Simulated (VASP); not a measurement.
# BN (P6_3/mmc) in VASP: notebook

BN is run at these levels: PBE+D3(BJ); tasks: relaxation of shape and atoms at fixed volume, single point.

Program: VASP 6.6.1. These are calculated values, not measurements. Logs are shortened: lines on timing, memory, paths and dates and some standing lists are left out, and cuts for length are marked.

### 1 The cell of the first run

The structure is hexagonal, space group P6_3/mmc (No. 194). The conventional cell has a = 2.478 Å, b = 2.478 Å, c = 6.367 Å, α = 90.00°, β = 90.00°, γ = 120.00°. Within 1.9 Å of B (site symmetry -6m2) lie 3 N at 1.43 Å. N (site symmetry -6m2) has 3 B at 1.43 Å within 1.9 Å.

### 2 Relaxation of shape and atoms at fixed volume, PBE+D3(BJ) (8.46 Å³/atom)

INCAR

```
SYSTEM = BN
ALGO     = Normal         ! electronic algorithm
EDIFF    = 1E-7           ! SCF threshold, eV
EDIFFG   = -0.01          ! ionic threshold
ENCUT    = 600            ! plane-wave cutoff, eV
GGA      = PE             ! functional
GGA_COMPAT= .False.      
IBRION   = 2              ! ionic algorithm
ISIF     = 4              ! what is computed and relaxed
ISMEAR   = 0              ! smearing method
IVDW     = 12             ! dispersion correction
LASPH    = .True.         ! aspherical terms in the spheres
LCHARG   = .False.        ! write CHGCAR
LREAL    = .False.        ! projectors in reciprocal space
LWAVE    = .False.        ! write WAVECAR
NELM     = 120            ! most SCF steps
NELMIN   = 4            
NSW      = 50             ! ionic steps
PREC     = Accurate       ! precision mode
SIGMA    = 0.02           ! smearing width, eV
```

KPOINTS

```
k-points
0
Gamma
  12 12 4
  0 0 0
```

POSCAR

```
BN
1.0
    2.4778434454      0.0000000000      0.0000000000
   -1.2389217227      2.1458753703      0.0000000000
    0.0000000000      0.0000000000      6.3666550100
B N
2 2
Direct
    0.3333333333      0.6666666667      0.2500000000
    0.6666666667      0.3333333333      0.7500000000
    0.3333333333      0.6666666667      0.7500000000
    0.6666666667      0.3333333333      0.2500000000
```

Potentials or basis: VASP PAW PBE potentials, release 64 (B, N).

Command:

```console
$ cat potpaw_PBE.64/B/POTCAR potpaw_PBE.64/N/POTCAR > POTCAR
$ mpirun -np 1 vasp_std > vasp.out
```

OUTCAR:

```text
SYSTEM = BN
   EDIFF = 1E-7
   EDIFFG = -0.01
   ENCUT = 600
   GGA = PE
   IBRION = 2
   ISIF = 4
   ISMEAR = 0
   IVDW = 12
   LASPH = .True.
   LREAL = .False.
   NELM = 120
   NELMIN = 4
   NSW = 50
   PREC = Accurate
 IVDW          = 12

 ion  position               nearest neighbor table
   1  0.333  0.667  0.250-   4 1.43   4 1.43   4 1.43
   2  0.667  0.333  0.750-   3 1.43   3 1.43   3 1.43
   3  0.333  0.667  0.750-   2 1.43   2 1.43   2 1.43
   4  0.667  0.333  0.250-   1 1.43   1 1.43   1 1.43

  LATTYP: Found a hexagonal cell.
 ALAT       =     2.4778434454
 C/A-ratio  =     2.5694339252

  Lattice vectors:

 A1 = (   2.4778434454,   0.0000000000,   0.0000000000)
 A2 = (  -1.2389217227,   2.1458753703,   0.0000000000)
 A3 = (   0.0000000000,   0.0000000000,   6.3666550100)

Analysis of symmetry for initial positions (statically):
=====================================================================
 Subroutine PRICEL returns:
 Original cell was already a primitive cell.

 Routine SETGRP: Setting up the symmetry group for a
 hexagonal supercell.

 Subroutine GETGRP returns: Found 24 space group operations
 (whereof 12 operations were pure point group operations)
 out of a pool of 24 trial point group operations.

The static configuration has the point symmetry D_3d.
 The point group associated with its full space group is D_6h.

Analysis of symmetry for dynamics (positions and initial velocities):
=====================================================================
 Subroutine PRICEL returns:
 Original cell was already a primitive cell.

 Routine SETGRP: Setting up the symmetry group for a
 hexagonal supercell.

 Subroutine GETGRP returns: Found 24 space group operations
 (whereof 12 operations were pure point group operations)
 out of a pool of 24 trial point group operations.

The dynamic configuration has the point symmetry D_3d.
 The point group associated with its full space group is D_6h.

 Subroutine INISYM returns: Found 24 space group operations
 (whereof 12 operations are pure point group operations),
 and found     1 'primitive' translations

----------------------------------------------------------------------------------------

                                     Primitive cell

  volume of cell :      33.8524

  direct lattice vectors                    reciprocal lattice vectors
     2.477843445  0.000000000  0.000000000     0.403576748  0.233005144  0.000000000
    -1.238921723  2.145875370  0.000000000     0.000000000  0.466010288  0.000000000
     0.000000000  0.000000000  6.366655010     0.000000000  0.000000000  0.157068350

  length of vectors
     2.477843445  2.477843445  6.366655010     0.466010288  0.466010288  0.157068350

  position of ions in fractional coordinates (direct lattice)
     0.333333333  0.666666667  0.250000000
     0.666666667  0.333333333  0.750000000
     0.333333333  0.666666667  0.750000000
     0.666666667  0.333333333  0.250000000

  ion indices of the primitive-cell ions
   primitive index   ion index
                 1           1
                 2           2
                 3           3
                 4           4

----------------------------------------------------------------------------------------

 KPOINTS: k-points

Automatic generation of k-mesh.
 Grid dimensions read from file:
 generate k-points for:   12   12    4

 Generating k-lattice:

  Cartesian coordinates                     Fractional coordinates (reciprocal lattice)
     0.033631396  0.019417095  0.000000000     0.083333333  0.000000000  0.000000000
     0.000000000  0.038834191  0.000000000     0.000000000  0.083333333  0.000000000
     0.000000000  0.000000000  0.039267088     0.000000000  0.000000000  0.250000000

  Length of vectors
     0.038834191  0.038834191  0.039267088

  Shift w.r.t. Gamma in fractional coordinates (k-lattice)
     0.000000000  0.000000000  0.000000000

 Subroutine IBZKPT returns following result:
 ===========================================

 Found     57 irreducible k-points:

 Following reciprocal coordinates:
            Coordinates               Weight
  0.000000  0.000000  0.000000      1.000000
  0.083333 -0.000000  0.000000      6.000000
  0.166667  0.000000  0.000000      6.000000
  0.250000  0.000000  0.000000      6.000000
  0.333333  0.000000  0.000000      6.000000
  0.416667  0.000000  0.000000      6.000000
[... 16 lines left out ...]
  0.250000  0.000000  0.250000     12.000000
  0.333333  0.000000  0.250000     12.000000
 [... further k-points ...]
   k-points           NKPTS =     57   k-points in BZ     NKDIM =     57   number of bands    NBANDS=     12
   number of dos      NEDOS =    301   number of ions     NIONS =      4
   total plane-waves  NPLWV =  21600
   dimension x,y,z NGX =    20 NGY =   20 NGZ =   54
   dimension x,y,z NGXF=    40 NGYF=   40 NGZF=  108
   ions per type =               2   2
   NGX,Y,Z   is equivalent  to a cutoff of  13.42, 13.42, 14.10 a.u.
   NGXF,Y,Z  is equivalent  to a cutoff of  26.84, 26.84, 28.20 a.u.
 SYSTEM =  BN
   PREC   = accura    normal or accurate (medium, high low for compatibility)
   ISTART =      0    job   : 0-new  1-cont  2-samecut
   ICHARG =      2    charge: 1-file 2-atom 10-const
   ISPIN  =      1    spin polarized calculation?
   LNONCOLLINEAR =      F non collinear calculations
   LSORBIT =      F    spin-orbit coupling
   LASPH  =      T    aspherical Exc in radial PAW
   ENCUT  =  600.0 eV  44.10 Ry    6.64 a.u.   4.95  4.95 12.72*2*pi/ulx,y,z
   NELM   =    120;   NELMIN=  4; NELMDL= -5     # of ELM steps
   EDIFF  = 0.1E-06   stopping-criterion for ELM
   LREAL  =      F    real-space projection
   EDIFFG = -.1E-01   stopping-criterion for IOM
   NSW    =     50    number of steps for IOM
   IBRION =      2    ionic relax: 0-MD 1-quasi-New 2-CG
   NFREE  =      1    steps in history (QN), initial steepest desc. (CG)
   ISIF   =      4    stress and relaxation
   ISYM   =      2    0-nonsym 1-usesym 2-fastsym
   POTIM  = 0.5000    time-step for ionic-motion
   TEBEG  =    0.0;   TEEND  =   0.0 temperature during run
   PSTRESS=    0.0 pullay stress
   NELECT =      16.0000    total number of electrons
   NUPDOWN=      -1.0000    fix difference up-down
   EMIN   =  10.00;   EMAX   =-10.00  energy-range for DOS
   EFERMI =   0.00;   METHOD = LEGACY
   ISMEAR =     0;   SIGMA  =   0.02  broadening in eV -4-tet -1-fermi 0-gaus
   EFERMI_NEDOS =   21; number of points for ismear=-14 and -15
   IALGO  =     38    algorithm
   IMIX   =      4    mixing-type and parameters
     AMIX     =   0.40;   BMIX     =  1.00
     AMIX_MAG =   1.60;   BMIX_MAG =  1.00
  volume/ion in A,a.u.               =       8.46        57.11
  Fermi-wavevector in a.u.,A,eV,Ry     =   1.275219  2.409815 22.125586  1.626185
  Thomas-Fermi vector in A             =   2.407944
   LORBIT       =      0    0 simple, 1 ext, 2 COOP (PROOUT), +10 PAW based schemes
   GGA     = PE    functional components
   LHFCALC =     F    Hartree Fock is set to
   AEXX    =    0.0000 exact exchange contribution
   IVDW    =    12    specifies the selected vdW correction
   LEPSILON=     F    determine dielectric tensor
   LRPA    =     F    only Hartree local field effects (RPA)
 conjugate gradient relaxation of ions
 non-spin polarized calculation
 Gauss-broadening in eV      SIGMA  =   0.02
  energy-cutoff  :      600.00
  volume of cell :       33.85
 maximum number of plane-waves:      1155
 NGX is ok and might be reduce to    20

--------------------------------------- Ionic step        1  -------------------------------------------

 number of electron      15.9999999 magnetization

 Free energy of the ion-electron system (eV)
  ---------------------------------------------------
  ext. energy  EPLUGINS =         0.00000000
  ---------------------------------------------------
  free energy    TOTEN  =       -35.07796364 eV

  energy without entropy =      -35.07796364  energy(sigma->0) =      -35.07796364

------------------------ aborting loop because EDIFF is reached ----------------------------------------

 Edisp (eV)   -0.60670

 E8    (eV) :    -0.1785

  FORCE on cell =-STRESS in cart. coord.  units (eV):
  Direction    XX          YY          ZZ          XY          YZ          ZX
  --------------------------------------------------------------------------------------
  -------------------------------------------------------------------------------------
  Total       2.83823     2.83823     0.23783     0.00000    -0.00000     0.00000
  in kB     134.32859   134.32859    11.25627     0.00000    -0.00000     0.00000
  external pressure =       93.30 kB  Pullay stress =        0.00 kB
[... 65 lines left out ...]
  energy  without entropy=      -35.7092415366  energy(sigma->0) =      -35.70924154

--------------------------------------- Ionic step        3  -------------------------------------------

 number of electron      16.0000001 magnetization

 Free energy of the ion-electron system (eV)
  ---------------------------------------------------
  ext. energy  EPLUGINS =         0.00000000
  ---------------------------------------------------
  free energy    TOTEN  =       -35.10048945 eV

  energy without entropy =      -35.10048945  energy(sigma->0) =      -35.10048945

 E-fermi :   2.9827     XC(G=0): -10.4812

 val. band max:        2.8563239196   @ k =   0.3333   0.2500   0.0000
 cond. band min:       7.0008142239   @ k =   0.5000   0.0000   0.0000
 fundamental gap:      4.1444903043
 Fermi energy:         2.9826690753

 k-point     1 :       0.0000    0.0000    0.0000
  band No.  band energies     occupation
      1     -15.1010      2.00000
      2     -14.6393      2.00000
      3      -3.7275      2.00000
      4      -0.8989      2.00000
      5       1.4620      2.00000
      6       1.4620      2.00000
      7       1.5296      2.00000
      8       1.5296      2.00000
      9       8.4984      0.00000
     10      13.8319      0.00000
     11      14.3281      0.00000
     12      14.3281      0.00000
[... 331 lines left out ...]
 k-point    24 :       0.3333    0.0000    0.2500
  band No.  band energies     occupation
      1     -13.0425      2.00000
      2     -12.8050      2.00000
      3      -4.1189      2.00000
      4      -4.0160      2.00000
      5      -0.7952      2.00000
      6      -0.7193      2.00000
      7      -0.5898      2.00000
      8       1.0390      2.00000
      9       9.5697      0.00000
     10      10.4344      0.00000
     11      12.0882      0.00000
     12      13.0335      0.00000

 [... further k-points ...]

------------------------ aborting loop because EDIFF is reached ----------------------------------------

 Edisp (eV)   -0.60897

 E8    (eV) :    -0.1796

  FORCE on cell =-STRESS in cart. coord.  units (eV):
  Direction    XX          YY          ZZ          XY          YZ          ZX
  --------------------------------------------------------------------------------------
  -------------------------------------------------------------------------------------
  Total       0.43009     0.43009     0.43332     0.00000    -0.00000     0.00000
  in kB      20.35525    20.35525    20.50849     0.00000    -0.00000     0.00000
  external pressure =       20.41 kB  Pullay stress =        0.00 kB
[... 19 lines left out ...]
  FREE ENERGIE OF THE ION-ELECTRON SYSTEM (eV)
  ---------------------------------------------------
  free  energy   TOTEN  =       -35.7094615579 eV

  energy  without entropy=      -35.7094615579  energy(sigma->0) =      -35.70946156

 reached required accuracy - stopping structural energy minimisation
```

Run time: 55 s. Hardware: 1 thread of Intel Xeon 8481C, shared host; peak memory 0.18 GiB.

Results:

- Free energy: -35.7095 eV
- Energy gained by relaxing: 6.2 meV/atom
- Ionic steps: 3
- Pressure after relaxing: 2.0 GPa
- Band gap on the k mesh: 4.14 eV (least direct gap 4.49 eV)
- Dispersion energy per atom: -0.152 eV

Step by step:
```tsv
step	energy change (eV)	largest force (eV/Å)	pressure (GPa)	volume (Å³)
1	0.0000	0.0000	9.33	33.85
2	-0.0246	0.0000	1.37	33.85
3	-0.0248	0.0000	2.04	33.85
```

Final structure:
```
B N
1.0
     2.50179    0.00000    0.00000
    -1.25089    2.16661    0.00000
     0.00000    0.00000    6.24536
B N
2 2
Cartesian
  0.0000 1.4444 1.5613
  1.2509 0.7222 4.6840
  0.0000 1.4444 4.6840
  1.2509 0.7222 1.5613
```

Levels at points of the mesh, in eV from the valence-band top:
| k point | band 5 | band 6 | band 7 | band 8 | band 9 | band 10 | band 11 | band 12 |
| --- | --- | --- | --- | --- | --- | --- | --- | --- |
| (0.00, 0.00, 0.00) | -1.39 | -1.39 | -1.33 | -1.33 | 5.64 | 10.98 | 11.47 | 11.47 |
| (0.50, 0.00, 0.00) | -4.22 | -4.11 | -1.73 | -0.35 | 4.14 | 5.90 | 9.57 | 9.86 |
| (0.00, 0.00, 0.50) | -1.36 | -1.36 | -1.36 | -1.36 | 8.34 | 8.34 | 11.57 | 11.57 |
| (0.50, 0.00, 0.50) | -4.17 | -4.17 | -0.99 | -0.99 | 4.67 | 4.67 | 9.93 | 9.93 |

A k mesh can miss the band edges.

[end of part 1 of 2]
